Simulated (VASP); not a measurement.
# ZrAl14N16 (a cell with a defect) in VASP: a series of runs, part 3 of 3

VASP 6.6.1.

## 4. Single point, PBE

INCAR

```
PREC     = Accurate       # precision mode
ENCUT    = 520            # plane-wave cutoff, eV
EDIFF    = 1E-6           # SCF threshold, eV
ISMEAR   = -1             # smearing method
SIGMA    = 0.01           # smearing width, eV
LREAL    = Auto         
LASPH    = True           # aspherical terms in the spheres
NELM     = 120            # most SCF steps
ALGO     = Normal         # electronic algorithm
ISIF     = 2              # what is computed and relaxed
LWAVE    = False          # write WAVECAR
LCHARG   = False          # write CHGCAR
GGA      = PE             # functional
NELECT   = 136.0        
NBANDS   = 88             # bands
GGA_COMPAT= False
```

KPOINTS

```
regular mesh
0
Gamma
  1 1 1
```

POSCAR

```
ZrAl14N16
1.0
    6.2595139102      0.0000000601      0.0000000000
   -3.1297570100      5.4208980298      0.0000000000
    0.0000000000      0.0000000000     10.0348065900
Zr N Al
1 16 14
Direct
    0.1764009971      0.3240228481      0.4443716709
    0.3527589471      0.1476498983      0.4746515144
    0.1531065223      0.3473234351      0.2229607155
    0.3326549259      0.1677696823      0.9400737007
    0.1671349626      0.3333033809      0.6961041696
    0.3538804475      0.6970739109      0.4394709743
    0.1484457835      0.8176160751      0.1824679792
    0.3335725652      0.6625113209      0.9481063292
    0.1654244813      0.8241352580      0.7000503927
    0.8033492372      0.1465351032      0.4394687317
    0.6827835823      0.3519316248      0.1824753858
    0.8379262353      0.1668524798      0.9481117519
    0.6762847272      0.3349845396      0.7000451739
    0.8352859416      0.6651190190      0.4481393025
    0.6629880377      0.8374129157      0.1915463223
    0.8300096731      0.6703983351      0.9399262181
    0.6670088789      0.8334153383      0.6960466525
    0.3333712551      0.1670549047      0.7452830858
    0.1702003805      0.3302315901      1.0184277581
    0.3297349098      0.6905030081      0.2419171018
    0.1655123804      0.8247623293      0.5068816144
    0.3303506547      0.6571217429      0.7556620073
    0.1645748635      0.8356729087      1.0032327666
    0.8099181274      0.1706638628      0.2419218584
    0.6756479479      0.3348959247      0.5068784949
    0.8433111082      0.1700744060      0.7556609223
    0.6647477465      0.3358343490      1.0032390521
    0.8340841262      0.6663021507      0.2414020929
    0.6696180208      0.8308053056      0.5049397020
    0.8345247170      0.6658849781      0.7542140553
    0.6667275114      0.8336946899      1.0011995647
```

Potentials or basis: VASP PAW PBE potentials, release 64 (Zr_sv, N, Al).

The run is started by

```
> cat potpaw_PBE.64/Zr_sv/POTCAR potpaw_PBE.64/N/POTCAR potpaw_PBE.64/Al/POTCAR > POTCAR
> mpirun -np 1 vasp_gam > vasp.out
```

OUTCAR:

```text
PREC = Accurate
   ENCUT = 520
   EDIFF = 1E-6
   ISMEAR = -1
   LREAL = Auto
   LASPH = True
   NELM = 120
   ISIF = 2
   GGA = PE
   NELECT = 136.0

 ion  position               nearest neighbor table
   1  0.176  0.324  0.444-   2 1.94   6 2.02  10 2.02   3 2.24   5 2.53  24 2.85  20 2.85  25 3.15
                            21 3.15  29 3.19  29 3.19  21 3.23  25 3.23  18 3.47  26 3.61  22 3.61
   2  0.353  0.148  0.475-  21 1.79  25 1.79   1 1.94
[... 358 lines left out ...]
  -------------------------------------------------------------------------------------
  Total       45.1807533     48.0456044      5.6856152      2.4768091     -1.0222743      1.7725642
  in kB      212.5901776    226.0702362     26.7526733     11.6541946     -4.8101338      8.3404924
  external PRESSURE =     155.1376957 kB  Pullay stress =       0.0000000 kB

 VOLUME and BASIS-vectors are now :
 -----------------------------------------------------------------------------
  energy-cutoff  :      520.00
  volume of cell :      340.50
      direct lattice vectors                 reciprocal lattice vectors
     6.259513910  0.000000060  0.000000000     0.159756813  0.092235641  0.000000000
    -3.129757010  5.420898030  0.000000000    -0.000000002  0.184471279  0.000000000
     0.000000000  0.000000000 10.034806590     0.000000000  0.000000000  0.099653141

 POSITION                                       TOTAL-FORCE (eV/Angst)
 -----------------------------------------------------------------------------------
      0.09007      1.75649      4.45918        -0.001879      0.000601     -0.000161
      1.74599      0.80040      4.76304         0.025782     -0.014843      0.003531
     -0.12867      1.88280      2.23737        -0.017165      0.008514     -0.029566
      1.55718      0.90946      9.43346         0.005319     -0.003258      0.006017
      0.00303      1.80680      6.98527        -0.002741      0.000893      0.009659
      0.03345      3.77877      4.41001        -0.000711      0.030075     -0.000632
[... 23 lines left out ...]
      3.13966      3.60969      7.56839         0.000537     -0.000150      0.000250
      1.56413      4.51937      0.01204        -0.000445      0.000208      0.000618
 -----------------------------------------------------------------------------------
    total drift:                                0.009865      0.003366      0.000844

  FREE ENERGIE OF THE ION-ELECTRON SYSTEM (eV)
  ---------------------------------------------------
  free  energy   TOTEN  =      -209.6155179447 eV

  energy  without entropy=     -209.6155179447  energy(sigma->0) =     -209.61551794
```

stdout:

```text
POSCAR found type information on POSCAR ZrN Al
 POSCAR found :  3 types and      31 ions
 scaLAPACK will be used
 LDA part: xc-table for (Slater+PW92), standard interpolation
 POSCAR, INCAR and KPOINTS ok, starting setup
 FFT: planning ... GRIDC
 FFT: planning ... GRID_SOFT
 FFT: planning ... GRID
 WAVECAR not read
 entering main loop
 the old and the new charge density differ
 old charge density:   134.00000 new  136.00000
    0.469E+01
```

It took 71 s on 1 thread of Intel Xeon 8481C, shared host; peak memory 0.42 GiB.

Results:

```
Free energy   : -209.6155 eV
Largest force : 0.035 eV/Å
```

Forces in eV/Å, atoms in the order of the input:
```
Zr  -0.002  0.001  0.000
N    0.026 -0.015  0.004
N   -0.017  0.009 -0.030
N    0.005 -0.003  0.006
N   -0.003  0.001  0.010
N   -0.001  0.030 -0.001
N   -0.002 -0.004  0.005
N   -0.003  0.003 -0.003
N    0.000  0.000  0.000
N   -0.027 -0.014  0.000
N    0.002  0.005  0.005
N   -0.004  0.001 -0.003
N   -0.001  0.000  0.000
N    0.002 -0.001  0.001
N    0.000  0.000  0.007
N    0.002 -0.001 -0.003
N    0.003 -0.002 -0.002
Al  -0.001  0.000 -0.011
Al  -0.001  0.000  0.004
Al   0.010 -0.001  0.010
Al   0.000 -0.008 -0.002
Al  -0.001 -0.006  0.002
Al  -0.001  0.006 -0.009
Al   0.007 -0.007  0.009
Al   0.007  0.003 -0.002
Al   0.006  0.005  0.002
Al  -0.005 -0.001 -0.008
Al  -0.007  0.005  0.007
Al   0.005 -0.004  0.001
Al   0.001  0.000  0.000
Al   0.000  0.000  0.001
```

Caveat: the k points lie up to 1.16 Å⁻¹ apart, too coarse for converged energies, forces and pressures; the cell carries a net charge on a neutralising background, which shifts energy and pressure; the cell is charged against a uniform background, so pressure and absolute levels hang on convention.

## 5. Single point, PBE

INCAR

```
PREC = Accurate ; ENCUT = 520
EDIFF = 1E-6 ; ISMEAR = -1
SIGMA = 0.01 ; LREAL = Auto
LASPH = T ; NELM = 120
ALGO = Normal ; ISIF = 2
LWAVE = F ; LCHARG = F
GGA = PE ; NELECT = 136.0
NBANDS = 88 ; GGA_COMPAT = F
```

KPOINTS is that of step 4.

POSCAR

```
ZrAl14N16
1.0
    6.2595139100      0.0000000600      0.0000000000
   -3.1297570100      5.4208980300      0.0000000000
    0.0000000000      0.0000000000     10.0348065900
Zr N Al
1 16 14
Direct
    0.3297879581      0.1714511092      0.2460756944
    0.3419257147      0.1593250739      0.4437525487
    0.1522522351      0.3489964173      0.1772263356
    0.3402255947      0.1610185203      0.9528594213
    0.1699809901      0.3312609792      0.7563771092
    0.3463574807      0.6913509456      0.4338821043
    0.1505905663      0.8114935877      0.1867591551
    0.3437012402      0.6820480590      0.9413262643
    0.1694938761      0.8320346490      0.6918407383
    0.8098998924      0.1548936997      0.4338851936
    0.6897467515      0.3506560994      0.1867648353
    0.8192042213      0.1575506394      0.9413305494
    0.6692122430      0.3317546189      0.6918408380
    0.8349850829      0.6662650598      0.4470712973
    0.6703063584      0.8309488455      0.1902880721
    0.8347709766      0.6664768328      0.9347334117
    0.6683751423      0.8328699295      0.6877644266
    0.3372658309      0.1639789155      0.7487506543
    0.1649933951      0.3362610734      0.9670469394
    0.3317227923      0.6657920810      0.2542362902
    0.1757006003      0.8331139904      0.4966734491
    0.3384387827      0.6679631234      0.7473075772
    0.1658324129      0.8276918262      0.9958981183
    0.8354560864      0.1695281750      0.2542413725
    0.6681350982      0.3255517721      0.4966757411
    0.8332797334      0.1628065950      0.7473081751
    0.6735528440      0.3354143445      0.9959006096
    0.8325764606      0.6686742547      0.2556566464
    0.6627659153      0.8384850508      0.4918928886
    0.8345972316      0.6666507892      0.7412809538
    0.6677304321      0.8335196373      0.9995129363
```

The run is started by

```
> cat potpaw_PBE.64/Zr_sv/POTCAR potpaw_PBE.64/N/POTCAR potpaw_PBE.64/Al/POTCAR > POTCAR
> mpirun -np 1 vasp_gam > vasp.out
```

Run time: 62 s. Hardware: 1 thread of Intel Xeon (Emerald Rapids), shared host; peak memory 0.41 GiB.

Results (log left out):

| Property | Result |
| --- | --- |
| Free energy | -209.9529 eV |
| Largest force | 0.049 eV/Å |

Forces in eV/Å, atoms in the order of the input:
```
Zr  -0.012  0.006 -0.018
N    0.010 -0.006  0.047
N   -0.023  0.013 -0.015
N    0.003 -0.002  0.002
N   -0.003  0.002 -0.008
N    0.003 -0.001  0.009
N   -0.002 -0.030 -0.008
N   -0.003 -0.002  0.000
N    0.001  0.000 -0.006
N    0.003 -0.002  0.009
N    0.025  0.016 -0.008
N    0.000  0.004 -0.001
N    0.000 -0.002 -0.006
N   -0.005  0.003  0.003
N    0.004 -0.002  0.000
N    0.003 -0.002  0.007
N    0.000  0.000 -0.007
Al   0.004 -0.005  0.000
Al   0.000  0.001  0.004
Al  -0.006  0.004 -0.011
Al  -0.005 -0.001  0.006
Al   0.000  0.004 -0.004
Al   0.004  0.003  0.004
Al  -0.006  0.007 -0.014
Al  -0.002  0.004  0.003
Al  -0.002 -0.001 -0.003
Al   0.000 -0.005  0.004
Al   0.000 -0.001 -0.012
Al   0.006 -0.005  0.018
Al   0.005 -0.002  0.000
Al  -0.001  0.002  0.005
```

Levels at points of the mesh, in eV from the Fermi level:
```csv
k point,band 65,band 66,band 67,band 68,band 69,band 70,band 71,band 72
"(0.00, 0.00, 0.00)",-2.49,-2.12,-0.73,-0.34,1.66,2.03,2.05,2.29
```

Caveat: the k points lie up to 1.16 Å⁻¹ apart, too coarse for converged energies, forces and pressures; the cell carries a net charge on a neutralising background, which shifts energy and pressure; the cell is charged against a uniform background, so pressure and absolute levels hang on convention.
